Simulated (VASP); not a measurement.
A run of VASP 6.6.1:

The input INCAR:

```
  ALGO = Normal
  EDIFF = 1E-6
  ENCUT = 520
  GGA = PS
  GGA_COMPAT = False
  ISIF = 2
  ISMEAR = -1
  LASPH = True
  LCHARG = True
  LELF = True
  LREAL = Auto
  LVHAR = True
  LWAVE = False
  NBANDS = 243
  NELM = 120
  PREC = Accurate
  SIGMA = 0.05
```

File KPOINTS:

```
k-points
0
Gamma
  1 1 1
```

POSCAR

```
Si48C47
1.0
    9.2342040000      0.0000000000      0.0000000000
    0.0000000000     10.6627400000      0.0000000000
    0.0000000000      0.0000000000     10.0759470000
Si C
48 47
Direct
    0.0012590000      0.9982250000      0.5004500000
    0.3381400000      0.0036370000      0.5007940000
    0.1710660000      0.2508390000      0.4999660000
    0.0007300000      0.5000460000      0.4992710000
    0.6684290000      0.9979820000      0.5013490000
    0.5206660000      0.2581850000      0.5084590000
    0.3364310000      0.4991190000      0.4804120000
    0.1662810000      0.7513700000      0.4985130000
    0.8393100000      0.2475410000      0.5006030000
    0.6665640000      0.4806130000      0.5076810000
    0.4991590000      0.7477690000      0.4997480000
    0.8306140000      0.7443390000      0.5006490000
    0.0001700000      0.1668530000      0.2504910000
    0.3341610000      0.1694140000      0.2528830000
    0.1612250000      0.4177090000      0.2464580000
    0.9975260000      0.6673660000      0.2492910000
    0.6663230000      0.1684150000      0.2518630000
    0.4822200000      0.4255450000      0.2549040000
    0.3292460000      0.6699160000      0.2460020000
    0.1658060000      0.9183030000      0.2499040000
    0.8296590000      0.4165610000      0.2504830000
    0.6630820000      0.6654050000      0.2525200000
    0.4995020000      0.9173360000      0.2505590000
    0.8319160000      0.9167710000      0.2512130000
    0.1676350000      0.0830690000      0.7501660000
    0.0018790000      0.3327840000      0.7501240000
    0.5013330000      0.0823630000      0.7530820000
    0.3360470000      0.3326720000      0.7482510000
    0.1695060000      0.5821550000      0.7431620000
    0.9998650000      0.8323200000      0.7495560000
    0.8343850000      0.0824830000      0.7509920000
    0.6693100000      0.3321150000      0.7551130000
    0.5015990000      0.5820780000      0.7480610000
    0.3337750000      0.8332910000      0.7495190000
    0.8347190000      0.5827350000      0.7519240000
    0.6667860000      0.8323940000      0.7504430000
    0.9994920000      0.9998820000      0.0002500000
    0.3330110000      0.0006550000      0.0014620000
    0.1669680000      0.2501670000      0.9995370000
    0.9991330000      0.5004010000      0.9981680000
    0.6664160000      0.0002150000      0.0013690000
    0.4996600000      0.2521750000      0.0031300000
    0.3303040000      0.5013750000      0.9953760000
    0.1653250000      0.7501920000      0.9974380000
    0.8340610000      0.2497220000      0.0015980000
    0.6637110000      0.4995250000      0.0026070000
    0.4991380000      0.7500820000      0.9993360000
    0.8317390000      0.7499430000      0.0010920000
    0.9986630000      0.0004330000      0.1878390000
    0.3328870000      0.0018970000      0.1892360000
    0.1664120000      0.2504280000      0.1870180000
    0.9952380000      0.5010480000      0.1855170000
    0.6658030000      0.0014090000      0.1885470000
    0.4985990000      0.2548960000      0.1930570000
    0.3231220000      0.5048720000      0.1793690000
    0.1630130000      0.7521660000      0.1852540000
    0.8332280000      0.2502300000      0.1884370000
    0.6598910000      0.4994220000      0.1923510000
    0.4984710000      0.7507680000      0.1867640000
    0.8298970000      0.7501500000      0.1888550000
    0.0008610000      0.9991440000      0.6877610000
    0.3348910000      0.0003230000      0.6881110000
    0.1685140000      0.2498320000      0.6872440000
    0.0011080000      0.4991190000      0.6863470000
    0.6674850000      0.9990500000      0.6888490000
    0.5037850000      0.2481240000      0.6935060000
    0.3396850000      0.4968710000      0.6758600000
    0.1673610000      0.7500240000      0.6854860000
    0.8352060000      0.2491560000      0.6884860000
    0.6697500000      0.4981190000      0.6928130000
    0.4999510000      0.7491440000      0.6871320000
    0.8330450000      0.7483360000      0.6878220000
    0.0052190000      0.1647410000      0.4385250000
    0.3439120000      0.1752340000      0.4407010000
    0.1652800000      0.4163240000      0.4343850000
    0.9996680000      0.6663240000      0.4373820000
    0.6738590000      0.1635470000      0.4390320000
    0.3315320000      0.6690830000      0.4337920000
    0.1696820000      0.9189980000      0.4379640000
    0.8376910000      0.4133640000      0.4377120000
    0.6611690000      0.6555580000      0.4404360000
    0.5018330000      0.9156350000      0.4386400000
    0.8335840000      0.9128020000      0.4393110000
    0.1664550000      0.0833230000      0.9382660000
    0.0000870000      0.3333030000      0.9380370000
    0.4998570000      0.0841410000      0.9414580000
    0.3333760000      0.3341290000      0.9368220000
    0.1653690000      0.5838630000      0.9316090000
    0.9983550000      0.8332730000      0.9375750000
    0.8331270000      0.0833350000      0.9388290000
    0.6674840000      0.3330640000      0.9420170000
    0.4986420000      0.5832230000      0.9365780000
    0.3326450000      0.8340820000      0.9378230000
    0.8316310000      0.5832210000      0.9400820000
    0.6658440000      0.8335240000      0.9383290000
```

Potentials or basis: VASP PAW PBE potentials, release 64 (Si, C).

The run is started by

```console
$ cat potpaw_PBE.64/Si/POTCAR potpaw_PBE.64/C/POTCAR > POTCAR
$ mpirun -np 1 vasp_gam > vasp.out
```

Hardware: 1 thread of Oxide Virtual Turin-like Processor, with other jobs on the host.

Question: How long does it take, and how much memory?

Answer: Wall time 5.2 min on 1 thread of Oxide Virtual Turin-like Processor, on a shared host, peak memory 0.82 GiB. Counts: scf iterations 16, k points 1.
